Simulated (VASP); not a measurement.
# AlP (F-43m) in VASP: notebook, part 2 of 2

VASP 6.6.1.

## Step 4: Single point, PBEsol

This run uses another cell than the first one, of 20.45 Å³/atom.

INCAR

```
ALGO = Normal
EDIFF = 1E-6
ENCUT = 500
GGA = PS
GGA_COMPAT = False
ISIF = 2
ISMEAR = 0
LASPH = True
LCHARG = False
LREAL = False
LWAVE = False
NBANDS = 11
NELM = 120
PREC = Accurate
SIGMA = 0.02
```

KPOINTS

```
k-points
0
Gamma
  10 10 10
```

POSCAR

```
AlP
1.0
    0.0000000000      2.7348432858      2.7348432858
    2.7348432858      0.0000000000      2.7348432858
    2.7348432858      2.7348432858      0.0000000000
Al P
1 1
Direct
    0.0000000000      0.0000000000      0.0000000000
    0.2500000000      0.2500000000      0.2500000000
```

Potentials or basis: VASP PAW PBE potentials, release 64 (Al, P).

Run with:

```sh
cat potpaw_PBE.64/Al/POTCAR potpaw_PBE.64/P/POTCAR > POTCAR
mpirun -np 1 vasp_std > vasp.out
```

OUTCAR:

```text
EDIFF = 1E-6
   ENCUT = 500
   GGA = PS
   ISIF = 2
   ISMEAR = 0
   LASPH = True
   LREAL = False
   NELM = 120
   PREC = Accurate

 ion  position               nearest neighbor table
   1  0.000  0.000  0.000-   2 2.37   2 2.37   2 2.37   2 2.37
   2  0.250  0.250  0.250-   1 2.37   1 2.37   1 2.37   1 2.37

  LATTYP: Found a face centered cubic cell.
 ALAT       =     5.4696865716

  Lattice vectors:

 A1 = (   0.0000000000,   2.7348432858,   2.7348432858)
 A2 = (   2.7348432858,   0.0000000000,   2.7348432858)
 A3 = (   2.7348432858,   2.7348432858,   0.0000000000)

Analysis of symmetry for initial positions (statically):
=====================================================================
 Subroutine PRICEL returns:
 Original cell was already a primitive cell.

 Routine SETGRP: Setting up the symmetry group for a
 face centered cubic supercell.

 Subroutine GETGRP returns: Found 24 space group operations
 (whereof 24 operations were pure point group operations)
 out of a pool of 48 trial point group operations.

The static configuration has the point symmetry T_d .

Analysis of symmetry for dynamics (positions and initial velocities):
=====================================================================
 Subroutine PRICEL returns:
 Original cell was already a primitive cell.

 Routine SETGRP: Setting up the symmetry group for a
 face centered cubic supercell.

 Subroutine GETGRP returns: Found 24 space group operations
 (whereof 24 operations were pure point group operations)
 out of a pool of 48 trial point group operations.

The dynamic configuration has the point symmetry T_d .

 Subroutine INISYM returns: Found 24 space group operations
 (whereof 24 operations are pure point group operations),
 and found     1 'primitive' translations

----------------------------------------------------------------------------------------

                                     Primitive cell

  volume of cell :      40.9098

  direct lattice vectors                    reciprocal lattice vectors
     0.000000000  2.734843286  2.734843286    -0.182825832  0.182825832  0.182825832
     2.734843286  0.000000000  2.734843286     0.182825832 -0.182825832  0.182825832
     2.734843286  2.734843286  0.000000000     0.182825832  0.182825832 -0.182825832

  length of vectors
     3.867652466  3.867652466  3.867652466     0.316663631  0.316663631  0.316663631

  position of ions in fractional coordinates (direct lattice)
     0.000000000  0.000000000  0.000000000
     0.250000000  0.250000000  0.250000000

  ion indices of the primitive-cell ions
   primitive index   ion index
                 1           1
                 2           2

----------------------------------------------------------------------------------------

 KPOINTS: k-points

Automatic generation of k-mesh.
 Grid dimensions read from file:
 generate k-points for:   10   10   10

 Generating k-lattice:

  Cartesian coordinates                     Fractional coordinates (reciprocal lattice)
    -0.018282583  0.018282583  0.018282583     0.100000000  0.000000000  0.000000000
     0.018282583 -0.018282583  0.018282583     0.000000000  0.100000000  0.000000000
     0.018282583  0.018282583 -0.018282583     0.000000000  0.000000000  0.100000000

  Length of vectors
     0.031666363  0.031666363  0.031666363

  Shift w.r.t. Gamma in fractional coordinates (k-lattice)
     0.000000000  0.000000000  0.000000000

 Subroutine IBZKPT returns following result:
 ===========================================

 Found     47 irreducible k-points:

 Following reciprocal coordinates:
            Coordinates               Weight
  0.000000  0.000000  0.000000      1.000000
  0.100000  0.000000  0.000000      8.000000
  0.200000  0.000000  0.000000      8.000000
  0.300000  0.000000  0.000000      8.000000
  0.400000  0.000000  0.000000      8.000000
  0.500000  0.000000  0.000000      4.000000
[... 16 lines left out ...]
  0.300000  0.300000  0.000000      6.000000
  0.400000  0.300000  0.000000     24.000000
 [... further k-points ...]
   k-points           NKPTS =     47   k-points in BZ     NKDIM =     47   number of bands    NBANDS=     11
   number of dos      NEDOS =    301   number of ions     NIONS =      2
   total plane-waves  NPLWV =  21952
   dimension x,y,z NGX =    28 NGY =   28 NGZ =   28
   dimension x,y,z NGXF=    56 NGYF=   56 NGZF=   56
   ions per type =               1   1
   NGX,Y,Z   is equivalent  to a cutoff of  12.04, 12.04, 12.04 a.u.
   NGXF,Y,Z  is equivalent  to a cutoff of  24.07, 24.07, 24.07 a.u.
 SYSTEM =  unknown system
   PREC   = accura    normal or accurate (medium, high low for compatibility)
   ISTART =      0    job   : 0-new  1-cont  2-samecut
   ICHARG =      2    charge: 1-file 2-atom 10-const
   ISPIN  =      1    spin polarized calculation?
   LNONCOLLINEAR =      F non collinear calculations
   LSORBIT =      F    spin-orbit coupling
   LASPH  =      T    aspherical Exc in radial PAW
   ENCUT  =  500.0 eV  36.75 Ry    6.06 a.u.   7.05  7.05  7.05*2*pi/ulx,y,z
   NELM   =    120;   NELMIN=  2; NELMDL= -5     # of ELM steps
   EDIFF  = 0.1E-05   stopping-criterion for ELM
   LREAL  =      F    real-space projection
[... 7 lines left out ...]
   TEBEG  =    0.0;   TEEND  =   0.0 temperature during run
   PSTRESS=    0.0 pullay stress
   NELECT =       8.0000    total number of electrons
   NUPDOWN=      -1.0000    fix difference up-down
   EMIN   =  10.00;   EMAX   =-10.00  energy-range for DOS
   EFERMI =   0.00;   METHOD = LEGACY
   ISMEAR =     0;   SIGMA  =   0.02  broadening in eV -4-tet -1-fermi 0-gaus
   EFERMI_NEDOS =   21; number of points for ismear=-14 and -15
   IALGO  =     38    algorithm
   IMIX   =      4    mixing-type and parameters
     AMIX     =   0.40;   BMIX     =  1.00
     AMIX_MAG =   1.60;   BMIX_MAG =  1.00
  volume/ion in A,a.u.               =      20.45       138.04
  Fermi-wavevector in a.u.,A,eV,Ry     =   0.950231  1.795676 12.285222  0.902938
  Thomas-Fermi vector in A             =   2.078588
   LORBIT       =      0    0 simple, 1 ext, 2 COOP (PROOUT), +10 PAW based schemes
   GGA     = PS    functional components
   LHFCALC =     F    Hartree Fock is set to
   AEXX    =    0.0000 exact exchange contribution
   IVDW    =     0    specifies the selected vdW correction
   LEPSILON=     F    determine dielectric tensor
   LRPA    =     F    only Hartree local field effects (RPA)
 non-spin polarized calculation
 Gauss-broadening in eV      SIGMA  =   0.02
  energy-cutoff  :      500.00
  volume of cell :       40.91
 maximum number of plane-waves:      1056
   NGX = 15   NGY = 15   NGZ = 15

 number of electron       8.0000000 magnetization

 Free energy of the ion-electron system (eV)
  ---------------------------------------------------
  ext. energy  EPLUGINS =         0.00000000
  ---------------------------------------------------
  free energy    TOTEN  =       -10.99610299 eV

  energy without entropy =      -10.99610299  energy(sigma->0) =      -10.99610299

 E-fermi :   4.5742     XC(G=0):  -9.3448

 val. band max:        4.4859517977   @ k =   0.0000   0.0000   0.0000
 cond. band min:       5.9352784390   @ k =   0.5000   0.5000   0.0000
 fundamental gap:      1.4493266413
 Fermi energy:         4.5741913502

 k-point     1 :       0.0000    0.0000    0.0000
  band No.  band energies     occupation
      1      -7.0110      2.00000
      2       4.4860      2.00000
      3       4.4860      2.00000
      4       4.4860      2.00000
      5       7.6448      0.00000
      6       8.9912      0.00000
      7       8.9912      0.00000
      8       8.9912      0.00000
      9      13.2826      0.00000
     10      13.2826      0.00000
     11      14.5449      0.00000
[... 309 lines left out ...]
 k-point    24 :       0.4000    0.3000    0.0000
  band No.  band energies     occupation
      1      -5.3595      2.00000
      2       0.1759      2.00000
      3       2.4046      2.00000
      4       2.7343      2.00000
      5       6.7641      0.00000
      6       7.8401      0.00000
      7      12.3829      0.00000
      8      12.6635      0.00000
      9      14.9522      0.00000
     10      15.9502      0.00000
     11      17.9512      0.00000

 [... further k-points ...]

------------------------ aborting loop because EDIFF is reached ----------------------------------------

  FORCE on cell =-STRESS in cart. coord.  units (eV):
  Direction    XX          YY          ZZ          XY          YZ          ZX
  --------------------------------------------------------------------------------------
  -------------------------------------------------------------------------------------
  Total        0.0175302      0.0175302      0.0175302      0.0000000      0.0000000      0.0000000
  in kB        0.6865463      0.6865463      0.6865463      0.0000000      0.0000000      0.0000000
  external PRESSURE =       0.6865463 kB  Pullay stress =       0.0000000 kB

 VOLUME and BASIS-vectors are now :
 -----------------------------------------------------------------------------
  energy-cutoff  :      500.00
  volume of cell :       40.91
      direct lattice vectors                 reciprocal lattice vectors
     0.000000000  2.734843286  2.734843286    -0.182825832  0.182825832  0.182825832
     2.734843286  0.000000000  2.734843286     0.182825832 -0.182825832  0.182825832
     2.734843286  2.734843286  0.000000000     0.182825832  0.182825832 -0.182825832

 POSITION                                       TOTAL-FORCE (eV/Angst)
 -----------------------------------------------------------------------------------
      0.00000      0.00000      0.00000        -0.000000     -0.000000     -0.000000
      1.36742      1.36742      1.36742         0.000000      0.000000      0.000000
 -----------------------------------------------------------------------------------
    total drift:                                0.000000      0.000000      0.000000

  FREE ENERGIE OF THE ION-ELECTRON SYSTEM (eV)
  ---------------------------------------------------
  free  energy   TOTEN  =       -10.9961029903 eV

  energy  without entropy=      -10.9961029903  energy(sigma->0) =      -10.99610299
```

Run time: 31 s. Hardware: 1 thread of Intel Xeon 8259CL, shared host; peak memory 0.16 GiB.

Results:

| Quantity | Value |
| --- | --- |
| Free energy | -10.9961 eV |
| Pressure | 0.1 GPa |
| Band gap on the k mesh | 1.45 eV (least direct gap 3.16 eV) |

Caveat: the PAW data sets were made with another functional, which shifts forces and pressure a little. A k mesh can miss the band edges.

## Step 5: Relaxation of cell and atoms, PBEsol

INCAR

```
PREC     = Accurate       # precision mode
ENCUT    = 500            # plane-wave cutoff, eV
EDIFF    = 1E-7           # SCF threshold, eV
ISMEAR   = 0              # smearing method
SIGMA    = 0.02           # smearing width, eV
LREAL    = False          # projectors in reciprocal space
LASPH    = True           # aspherical terms in the spheres
NELM     = 120            # most SCF steps
ALGO     = Normal         # electronic algorithm
ISIF     = 3              # what is computed and relaxed
LWAVE    = False          # write WAVECAR
LCHARG   = False          # write CHGCAR
GGA      = PS             # functional
IBRION   = 2              # ionic algorithm
NSW      = 80             # ionic steps
EDIFFG   = -0.01          # ionic threshold
GGA_COMPAT= False        
NELMIN   = 4
```

KPOINTS

```
regular mesh
0
Gamma
  10 10 10
```

POSCAR

```
AlP
1.0
    0.0000000000      2.7114245977      2.7114245977
    2.7114245977      0.0000000000      2.7114245977
    2.7114245977      2.7114245977      0.0000000000
Al P
1 1
Direct
    0.0000000000      0.0000000000      0.0000000000
    0.2500000000      0.2500000000      0.2500000000
```

Potentials or basis: VASP PAW PBE potentials, release 64 (Al, P).

Run with:

```sh
cat potpaw_PBE.64/Al/POTCAR potpaw_PBE.64/P/POTCAR > POTCAR
mpirun -np 1 vasp_std > vasp.out
```

OUTCAR:

```text
PREC = Accurate
   ENCUT = 500
   EDIFF = 1E-7
   ISMEAR = 0
   LREAL = False
   LASPH = True
   NELM = 120
   ISIF = 3
   GGA = PS
   IBRION = 2
   NSW = 80
   EDIFFG = -0.01
   NELMIN = 4

 ion  position               nearest neighbor table
   1  0.000  0.000  0.000-   2 2.35   2 2.35   2 2.35   2 2.35
   2  0.250  0.250  0.250-   1 2.35   1 2.35   1 2.35   1 2.35

  LATTYP: Found a face centered cubic cell.
 ALAT       =     5.4228491954

  Lattice vectors:

 A1 = (   0.0000000000,   2.7114245977,   2.7114245977)
 A2 = (   2.7114245977,   0.0000000000,   2.7114245977)
 A3 = (   2.7114245977,   2.7114245977,   0.0000000000)

Analysis of symmetry for initial positions (statically):
=====================================================================
 Subroutine PRICEL returns:
 Original cell was already a primitive cell.

 Routine SETGRP: Setting up the symmetry group for a
 face centered cubic supercell.

 Subroutine GETGRP returns: Found 24 space group operations
 (whereof 24 operations were pure point group operations)
 out of a pool of 48 trial point group operations.

The static configuration has the point symmetry T_d .
[... 170 lines left out ...]
  Total        0.6073266      0.6073266      0.6073266     -0.0000000     -0.0000000     -0.0000000
  in kB       24.4067700     24.4067700     24.4067700     -0.0000000     -0.0000000     -0.0000000
  external PRESSURE =      24.4067700 kB  Pullay stress =       0.0000000 kB
[... 59 lines left out ...]
--------------------------------------- Ionic step        3  -------------------------------------------

 number of electron       8.0000000 magnetization

 Free energy of the ion-electron system (eV)
  ---------------------------------------------------
  ext. energy  EPLUGINS =         0.00000000
  ---------------------------------------------------
  free energy    TOTEN  =       -10.99595479 eV

  energy without entropy =      -10.99595479  energy(sigma->0) =      -10.99595479

 E-fermi :   4.6198     XC(G=0):  -9.3418

 val. band max:        4.4789237662   @ k =   0.0000   0.0000   0.0000
 cond. band min:       5.9297849136   @ k =   0.5000   0.5000   0.0000
 fundamental gap:      1.4508611475
 Fermi energy:         4.6198360647

 k-point     1 :       0.0000    0.0000    0.0000
  band No.  band energies     occupation
      1      -7.0136      2.00000
      2       4.4789      2.00000
      3       4.4789      2.00000
      4       4.4789      2.00000
      5       7.6313      0.00000
      6       8.9831      0.00000
      7       8.9831      0.00000
      8       8.9831      0.00000
[... 243 lines left out ...]
 k-point    24 :       0.4000    0.3000    0.0000
  band No.  band energies     occupation
      1      -5.3639      2.00000
      2       0.1703      2.00000
      3       2.3992      2.00000
      4       2.7286      2.00000
      5       6.7577      0.00000
      6       7.8329      0.00000
      7      12.3715      0.00000
      8      12.6532      0.00000

 [... further k-points ...]

------------------------ aborting loop because EDIFF is reached ----------------------------------------

  FORCE on cell =-STRESS in cart. coord.  units (eV):
  Direction    XX          YY          ZZ          XY          YZ          ZX
  --------------------------------------------------------------------------------------
  -------------------------------------------------------------------------------------
  Total        0.0003656      0.0003656      0.0003656      0.0000000      0.0000000     -0.0000000
  in kB        0.0143054      0.0143054      0.0143054      0.0000000      0.0000000     -0.0000000
  external PRESSURE =       0.0143054 kB  Pullay stress =       0.0000000 kB
[... 17 lines left out ...]
  FREE ENERGIE OF THE ION-ELECTRON SYSTEM (eV)
  ---------------------------------------------------
  free  energy   TOTEN  =       -10.9959547862 eV

  energy  without entropy=      -10.9959547862  energy(sigma->0) =      -10.99595479

 reached required accuracy - stopping structural energy minimisation
```

Wall time 56 s (1 thread of Intel Xeon 8259CL, shared host); peak memory 0.16 GiB.

Results:

```
Free energy                           : -10.9960 eV
Relaxed volume                        : 20.47 Å³/atom
Relaxed cell                          : a = 3.869 Å, b = 3.869 Å, c = 3.869 Å, α = 60.00°, β = 60.00°, γ = 60.00°
Space group after relaxing (to 0.1 Å) : F-43m (No. 216)
Energy gained by relaxing             : 4.0 meV/atom
Ionic steps                           : 3
Pressure after relaxing               : 0.0 GPa
Band gap on the k mesh                : 1.45 eV (least direct gap 3.15 eV)
```

Step by step:
| step | energy change (eV) | largest force (eV/Å) | pressure (GPa) | volume (Å³) |
| --- | --- | --- | --- | --- |
| 1 | 0.0000 | 0.0000 | 2.44 | 39.87 |
| 2 | -0.0048 | 0.0000 | -1.43 | 41.65 |
| 3 | -0.0080 | 0.0000 | 0.00 | 40.94 |

Final structure:
```xyz
2
Lattice="0.0000 2.7356 2.7356 2.7356 0.0000 2.7356 2.7356 2.7356 0.0000" Properties=species:S:1:pos:R:3 pbc="T T T"
Al    0.0000    0.0000    0.0000
P     1.3678    1.3678    1.3678
```

Caveat: the PAW data sets were made with another functional, which shifts forces and pressure a little. A k mesh can miss the band edges.

## Step 6: The runs side by side

| task | cell | k mesh | smearing | gap on the mesh (eV) | pressure (GPa) |
| --- | --- | --- | --- | --- | --- |
| single point | a = 3.835 Å, angles 60.0°, 2 atoms | 6 × 6 × 6 | gaussian 0.1 eV | 1.39 | 2.5 |
| single point | a = 3.868 Å, angles 60.0°, 2 atoms | 10 × 10 × 10 | gaussian 0.02 eV | 1.45 | 0.1 |
| relaxation of cell and atoms | relaxed from a = 3.835 Å, angles 60.0°, 2 atoms | 10 × 10 × 10 | gaussian 0.02 eV | 1.45 | 0.0 |

Alike in all rows: level PBEsol; potentials or basis VASP PAW PBE potentials, release 64 (Al, P); no spin polarisation; cutoff (eV) 500.

Caveats: the PAW data sets were made with another functional, which shifts forces and pressure a little.

Absolute energies hang on the potentials; compare differences alone.
